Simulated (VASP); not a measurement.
# CrAuI2 (R-3m) in VASP: further runs, part 2 of 2

VASP 6.6.1. Earlier steps stand in the parts before.

## (3) Single point, LDA, non-collinear spin, zero start, spin-orbit coupling

This run uses another cell than the first one, of 24.48 Å³/atom.

INCAR reads:

```
SYSTEM = CrAuI2
PREC = Accurate ; ENCUT = 520
EDIFF = 1E-7 ; ISMEAR = -1
SIGMA = 0.1 ; LREAL = .FALSE.
LASPH = .TRUE. ; NELM = 150
ALGO = Normal ; ISIF = 2
LWAVE = .FALSE. ; LCHARG = .FALSE.
LNONCOLLINEAR = .TRUE. ; MAGMOM = 0 0 0 0 0 0 0 0 0 0 0 0
LORBIT = 11 ; LSORBIT = .TRUE.
GGA_COMPAT = .FALSE. ; LORBMOM = .TRUE.
LMAXMIX = 4 ; GGA = CA
NBANDS = 51
```

KPOINTS reads:

```
Automatic mesh
0
G
  5 5 5
  0 0 0
```

POSCAR reads:

```
CrAuI2
1.0
    3.6940983895     -0.0000002673     -0.0000000747
   -1.8470489633      3.1991831830     -0.0000008032
    0.0000000131     -2.1327865228      8.2851970021
Cr I Au
1 2 1
Direct
    0.5000000000      0.0000000000      0.5000000000
    0.1068295429      0.2136590858      0.3204886288
    0.8931704571      0.7863409142      0.6795113712
    0.0000000000      0.0000000000      0.0000000000
```

Potentials or basis: VASP PAW LDA potentials, release 64 (Cr_pv, I, Au).

On the command line:

```console
$ cat potpaw_LDA.64/Cr_pv/POTCAR potpaw_LDA.64/I/POTCAR potpaw_LDA.64/Au/POTCAR > POTCAR
$ mpirun -np 1 vasp_ncl > vasp.out
```

OUTCAR:

```text
SYSTEM = CrAuI2
   PREC = Accurate
   ENCUT = 520
   EDIFF = 1E-7
   ISMEAR = -1
   LREAL = .FALSE.
   LASPH = .TRUE.
   NELM = 150
   ISIF = 2
   LNONCOLLINEAR = .TRUE.
   LORBIT = 11
   LSORBIT = .TRUE.
   GGA = CA

 ion  position               nearest neighbor table
   1  0.500  0.000  0.500-   2 2.60   3 2.60   2 2.60   3 2.60   2 2.60   3 2.60
   2  0.107  0.214  0.320-   1 2.60   1 2.60   1 2.60   4 2.66
   3  0.893  0.786  0.680-   1 2.60   1 2.60   1 2.60   4 2.66
   4  0.000  0.000  0.000-   2 2.66   3 2.66

  LATTYP: Found a trigonal (rhomboedric) cell.
 ALAT       =     8.5553064069
 COS(alpha) =     0.9067785649

  Lattice vectors:

 A1 = (   0.0000000131,  -2.1327865228,   8.2851970021)
 A2 = (   1.8470494393,   1.0663963929,   8.2851961242)
 A3 = (  -1.8470489502,   1.0663966602,   8.2851961989)

Analysis of symmetry for initial positions (statically):
=====================================================================
 Subroutine PRICEL returns:
 Original cell was already a primitive cell.

 Routine SETGRP: Setting up the symmetry group for a
 trigonal (rhombohedral) supercell.

 Subroutine GETGRP returns: Found 12 space group operations
 (whereof 12 operations were pure point group operations)
 out of a pool of 12 trial point group operations.

The static configuration has the point symmetry D_3d.

Analysis of symmetry for dynamics (positions and initial velocities):
=====================================================================
 Subroutine PRICEL returns:
 Original cell was already a primitive cell.

 Routine SETGRP: Setting up the symmetry group for a
 trigonal (rhombohedral) supercell.

 Subroutine GETGRP returns: Found 12 space group operations
 (whereof 12 operations were pure point group operations)
 out of a pool of 12 trial point group operations.

The dynamic configuration has the point symmetry D_3d.

Analysis of structural, dynamic, and magnetic symmetry:
=====================================================================
 Subroutine PRICEL returns:
 Original cell was already a primitive cell.

 Routine SETGRP: Setting up the symmetry group for a
 trigonal (rhombohedral) supercell.

 Subroutine GETGRP returns: Found 12 space group operations
 (whereof 12 operations were pure point group operations)
 out of a pool of 12 trial point group operations.

The overall configuration has the point symmetry D_3d.

 Subroutine INISYM returns: Found 12 space group operations
 (whereof 12 operations are pure point group operations),
 and found     1 'primitive' translations

----------------------------------------------------------------------------------------

                                     Primitive cell

  volume of cell :      97.9153

  direct lattice vectors                    reciprocal lattice vectors
     3.694098390 -0.000000267 -0.000000075     0.270702060  0.156289891  0.040232353
    -1.847048963  3.199183183 -0.000000803     0.000000024  0.312579822  0.080464717
     0.000000013 -2.132786523  8.285197002     0.000000002  0.000000032  0.120697199

  length of vectors
     3.694098390  3.694098389  8.555306407     0.315158338  0.322770376  0.120697199

  position of ions in fractional coordinates (direct lattice)
[... 1129 lines left out ...]
  Total        0.0291688      0.0291688      0.0399808     -0.0000000      0.0000000      0.0000000
  in kB        0.4772859      0.4772859      0.6542014     -0.0000000      0.0000000      0.0000000
  external PRESSURE =       0.5362577 kB  Pullay stress =       0.0000000 kB

 VOLUME and BASIS-vectors are now :
 -----------------------------------------------------------------------------
  energy-cutoff  :      520.00
  volume of cell :       97.92
      direct lattice vectors                 reciprocal lattice vectors
     3.694098390 -0.000000267 -0.000000075     0.270702060  0.156289891  0.040232353
    -1.847048963  3.199183183 -0.000000803     0.000000024  0.312579822  0.080464717
     0.000000013 -2.132786523  8.285197002     0.000000002  0.000000032  0.120697199

 POSITION                                       TOTAL-FORCE (eV/Angst)
 -----------------------------------------------------------------------------------
      1.84705     -1.06639      4.14260         0.000000      0.000000      0.000000
      0.00000      0.00000      2.65531         0.000000      0.000000      0.008666
      1.84705      1.06640      5.62988        -0.000000     -0.000000     -0.008666
      0.00000      0.00000      0.00000         0.000000     -0.000000      0.000000
 -----------------------------------------------------------------------------------
    total drift:                                0.000000     -0.000000      0.000000

  FREE ENERGIE OF THE ION-ELECTRON SYSTEM (eV)
  ---------------------------------------------------
  free  energy   TOTEN  =       -17.4564938463 eV

  energy  without entropy=      -17.2564949816  energy(sigma->0) =      -17.35649441

 orbital moment (x)

 # of ion     p       d       tot
 ----------------------------------------
  1        -0.000   0.000   0.000
  2         0.000   0.000   0.000
  3         0.000   0.000   0.000
  4        -0.000   0.000   0.000
 ----------------------------------------
            0.000   0.000   0.000

 orbital moment (y)

 # of ion     p       d       tot
 ----------------------------------------
  1         0.000   0.000   0.000
  2        -0.000   0.000  -0.000
  3        -0.000  -0.000  -0.000
  4        -0.000   0.000   0.000
 ----------------------------------------
           -0.000   0.000   0.000

 orbital moment (z)

 # of ion     p       d       tot
 ----------------------------------------
  1         0.000  -0.000  -0.000
  2         0.000   0.000   0.000
  3         0.000   0.000   0.000
  4         0.000  -0.000  -0.000
 ----------------------------------------
            0.000  -0.000  -0.000

 Spin-Orbit-Coupling matrix elements

 Ion:    1  E_soc:     -0.0281128
 l=   1
     0.0000000    -0.0032741    -0.0033427
    -0.0032741     0.0000000    -0.0032741
    -0.0033427    -0.0032741     0.0000000
 l=   2
     0.0000000    -0.0003154     0.0000000    -0.0003154    -0.0011061
    -0.0003154     0.0000000    -0.0009906     0.0001832    -0.0003154
     0.0000000    -0.0009906     0.0000000    -0.0009906     0.0000000
    -0.0003154     0.0001832    -0.0009906     0.0000000    -0.0003154
    -0.0011061    -0.0003154     0.0000000    -0.0003154     0.0000000
 l=   3
     0.0000000     0.0000000     0.0000000     0.0000000     0.0000000     0.0000000     0.0000000
     0.0000000     0.0000000     0.0000000     0.0000000     0.0000000     0.0000000     0.0000000
     0.0000000     0.0000000     0.0000000     0.0000000     0.0000000     0.0000000     0.0000000
     0.0000000     0.0000000     0.0000000     0.0000000     0.0000000     0.0000000     0.0000000
[... 49 lines left out ...]
 l=   2
     0.0000000    -0.0119989     0.0000000    -0.0119989    -0.0469454
    -0.0119989     0.0000000    -0.0392766    -0.0125650    -0.0119989
     0.0000000    -0.0392766     0.0000000    -0.0392766     0.0000000
    -0.0119989    -0.0125650    -0.0392766     0.0000000    -0.0119989
    -0.0469454    -0.0119989     0.0000000    -0.0119989     0.0000000
 l=   3
     0.0000000     0.0000000     0.0000000     0.0000000     0.0000000     0.0000000     0.0000000
     0.0000000     0.0000000     0.0000000     0.0000000     0.0000000     0.0000000     0.0000000
     0.0000000     0.0000000     0.0000000     0.0000000     0.0000000     0.0000000     0.0000000
     0.0000000     0.0000000     0.0000000     0.0000000     0.0000000     0.0000000     0.0000000
     0.0000000     0.0000000     0.0000000     0.0000000     0.0000000     0.0000000     0.0000000
     0.0000000     0.0000000     0.0000000     0.0000000     0.0000000     0.0000000     0.0000000
     0.0000000     0.0000000     0.0000000     0.0000000     0.0000000     0.0000000     0.0000000

 total charge

# of ion       s       p       d       tot
------------------------------------------
    1        0.252   6.234   4.440  10.926
    2        1.511   2.733   0.106   4.350
    3        1.511   2.733   0.106   4.350
    4        0.604   0.193   8.799   9.596
--------------------------------------------------
tot          3.879  11.893  13.451  29.223

 magnetization (x)

# of ion       s       p       d       tot
------------------------------------------
    1        0.000  -0.000   0.000  -0.000
    2       -0.000  -0.000   0.000  -0.000
    3       -0.000  -0.000   0.000  -0.000
    4        0.000   0.000   0.000   0.000
--------------------------------------------------
tot         -0.000  -0.000   0.000  -0.000

 magnetization (y)

# of ion       s       p       d       tot
------------------------------------------
    1        0.000  -0.000  -0.000  -0.000
    2        0.000   0.000   0.000   0.000
    3        0.000   0.000   0.000   0.000
    4       -0.000  -0.000   0.000  -0.000
--------------------------------------------------
tot         -0.000  -0.000  -0.000  -0.000

 magnetization (z)

# of ion       s       p       d       tot
------------------------------------------
    1        0.000   0.000  -0.000  -0.000
    2        0.000   0.000   0.000   0.000
    3        0.000   0.000   0.000   0.000
    4        0.000   0.000   0.000   0.000
--------------------------------------------------
tot          0.000   0.000  -0.000  -0.000
```

Wall time 10 min (1 thread of Intel Xeon 8259CL, shared host); peak memory 0.41 GiB.

What came out:

| Property | Result |
| --- | --- |
| Free energy | -17.4565 eV |
| Pressure | 0.1 GPa |
| Largest force | 0.009 eV/Å |
| Net moment | 0.00 μB per cell |
| Valence electrons inside the program's atomic spheres | Cr 10.93; I 4.35; Au 9.60 |

Forces in eV/Å, atoms in the order of the input:
```
Cr   0.000  0.000  0.000
I    0.000  0.000  0.009
I    0.000  0.000 -0.009
Au   0.000  0.000  0.000
```

Moments on the atoms (μB; x, y, z):
```
Cr  0.00 0.00 0.00
I   0.00 0.00 0.00
I   0.00 0.00 0.00
Au  0.00 0.00 0.00
```

Caveat: the k points lie up to 0.40 Å⁻¹ apart.

## (4) Relaxation of cell and atoms, r2SCAN

This run uses another cell than the first one, of 28.42 Å³/atom.

POSCAR reads:

```
CrAuI2
1.0
    3.9896370000      0.0000000000      0.0000000000
   -1.9948180000      3.4551320000      0.0000000000
    0.0000000000     -2.3034170000      8.2465860000
Cr I Au
1 2 1
Direct
    0.5000000000      0.0000000000      0.5000000000
    0.1119000000      0.2238000000      0.3357000000
    0.8881000000      0.7762000000      0.6643000000
    0.0000000000      0.0000000000      0.0000000000
```

INCAR.step1 reads:

```
PREC     = Accurate       # precision mode
ENCUT    = 600            # plane-wave cutoff, eV
ISMEAR   = -1             # smearing method
SIGMA    = 0.1            # smearing width, eV
LREAL    = F              # projectors in reciprocal space
LASPH    = T              # aspherical terms in the spheres
NELM     = 100            # most SCF steps
GGA      = PE             # functional
ALGO     = Normal         # electronic algorithm
EDIFF    = 1E-4           # SCF threshold, eV
LWAVE    = T              # write WAVECAR
LCHARG   = F              # write CHGCAR
```

INCAR.step2 reads:

```
PREC     = Accurate       # precision mode
ENCUT    = 600            # plane-wave cutoff, eV
EDIFF    = 1E-6           # SCF threshold, eV
ISMEAR   = -1             # smearing method
SIGMA    = 0.1            # smearing width, eV
LREAL    = F              # projectors in reciprocal space
LASPH    = T              # aspherical terms in the spheres
NELM     = 100            # most SCF steps
ALGO     = Normal         # electronic algorithm
ISIF     = 3              # what is computed and relaxed
LWAVE    = F              # write WAVECAR
LCHARG   = F              # write CHGCAR
METAGGA  = R2SCAN         # meta-GGA
LMIXTAU  = T            
IBRION   = 2              # ionic algorithm
NSW      = 60             # ionic steps
EDIFFG   = -0.01          # ionic threshold
ISTART   = 1
```

KPOINTS reads:

```
regular mesh
0
Gamma
  5 5 5
```

Potentials or basis: VASP PAW PBE potentials, release 64 (Cr_pv, I, Au).

On the command line:

```console
$ cat potpaw_PBE.64/Cr_pv/POTCAR potpaw_PBE.64/I/POTCAR potpaw_PBE.64/Au/POTCAR > POTCAR
$ cp INCAR.step1 INCAR
$ mpirun -np 1 vasp_std > vasp.out
$ cp INCAR.step2 INCAR
$ mpirun -np 1 vasp_std > vasp.out
```

Wall time 37 min (1 thread of Intel Xeon 8259CL, shared host); peak memory 0.34 GiB.

Results (log left out):

```
Free energy                           : -112.4942 eV
Relaxed volume                        : 27.36 Å³/atom
Relaxed cell                          : a = 3.909 Å, b = 3.909 Å, c = 8.573 Å, α = 103.18°, β = 90.00°, γ = 120.00°
Space group after relaxing (to 0.1 Å) : R-3m (No. 166)
Energy gained by relaxing             : 28.2 meV/atom
Ionic steps                           : 7
Pressure after relaxing               : 0.0 GPa
Largest force after relaxing          : 0.009 eV/Å
Band gap on the k mesh                : zero (an odd number of electrons rules out a gap without spin polarisation)
```

Forces in eV/Å, atoms in the order of the input:
```
Cr   0.000  0.000  0.000
I    0.000  0.000  0.009
I    0.000  0.000 -0.009
Au   0.000  0.000  0.000
```

The path:
```tsv
step	energy change (eV)	largest force (eV/Å)	pressure (GPa)	volume (Å³)
1	0.0000	1.0033	-0.61	113.68
2	-0.0793	0.4963	-0.23	111.90
3	-0.0954	0.0643	0.30	110.65
4	-0.0956	0.1054	0.22	110.76
5	-0.1073	0.0339	-0.33	111.17
6	-0.1087	0.0069	-0.62	111.38
7	-0.1128	0.0091	0.00	109.45
```

Final structure:
```cif
data_structure
_symmetry_space_group_name_H-M 'P 1'
_symmetry_Int_Tables_number 1
_cell_length_a 3.9090
_cell_length_b 3.9091
_cell_length_c 8.5729
_cell_angle_alpha 103.179
_cell_angle_beta 90.000
_cell_angle_gamma 120.000
_cell_volume 109.45
loop_
_atom_site_label
_atom_site_type_symbol
_atom_site_fract_x
_atom_site_fract_y
_atom_site_fract_z
_atom_site_occupancy
Cr1 Cr 0.50000 0.00000 0.50000 1
I1 I 0.10755 0.21511 0.32266 1
I2 I 0.89245 0.78489 0.67734 1
Au1 Au 0.00000 0.00000 0.00000 1
```

Levels at points of the mesh, in eV from the Fermi level:
```
           k point  band 16  band 17  band 18  band 19  band 20  band 21  band 22
(0.00, 0.00, 0.00)    -2.73    -1.73    -0.54    -0.54     0.68     1.88     1.88
```

Caveat: the k points lie up to 0.37 Å⁻¹ apart in the final cell, too coarse for converged energies and pressures of a metal; the PAW data sets were made with another functional, which shifts forces and pressure a little; spin-orbit coupling is left out, which moves the levels of the heavy elements; an odd number of electrons without spin polarisation forces a metal; a magnetic or distorted state may lie lower; the run has no spin polarisation; semilocal functionals often make such compounds metallic where correlation or magnetic order opens a gap, which also shifts bond lengths. Spin polarisation is off, so any magnetic state and its effect on volume and gap are missing.

## (5) Overview

| task | level | potentials or basis | spin | cell | cutoff (eV) | gap on the mesh (eV) | pressure (GPa) | largest force (eV/Å) |
| --- | --- | --- | --- | --- | --- | --- | --- | --- |
| single point | r2SCAN | VASP PAW PBE potentials, release 64 (Cr_pv, I, Au) | off | a = 3.911, b = 3.911, c = 8.579 Å, angles 103.2, 90.0, 120.0°, 4 atoms, atomic positions A | 520 | none | -0.1 | 0.01 |
| single point | LDA | VASP PAW LDA potentials, release 64 (Cr_pv, I, Au) | non-collinear, zero start, SOC | a = 3.694, b = 3.694, c = 8.555 Å, angles 102.5, 90.0, 120.0°, 4 atoms, atomic positions B | 520 | - | 0.1 | 0.01 |
| relaxation of cell and atoms | r2SCAN | VASP PAW PBE potentials, release 64 (Cr_pv, I, Au) | off | relaxed from a = 3.990, b = 3.990, c = 8.562 Å, angles 103.5, 90.0, 120.0°, 4 atoms, atomic positions C | 600 | none | 0.0 | 0.01 |

Alike in all rows: k mesh 5 × 5 × 5; smearing fermi-dirac 0.1 eV.

Caveats: all runs use coarse meshes; the PAW data sets were made with another functional, which shifts forces and pressure a little (at least some runs); spin-orbit coupling is left out, which moves the levels of the heavy elements (at least some runs); an odd number of electrons without spin polarisation forces a metal (at least some runs); a magnetic or distorted state may lie lower (at least some runs); semilocal functionals often make such compounds metallic where correlation or magnetic order opens a gap, which also shifts bond lengths (at least some runs).

Absolute energies hang on the potentials; compare differences alone.
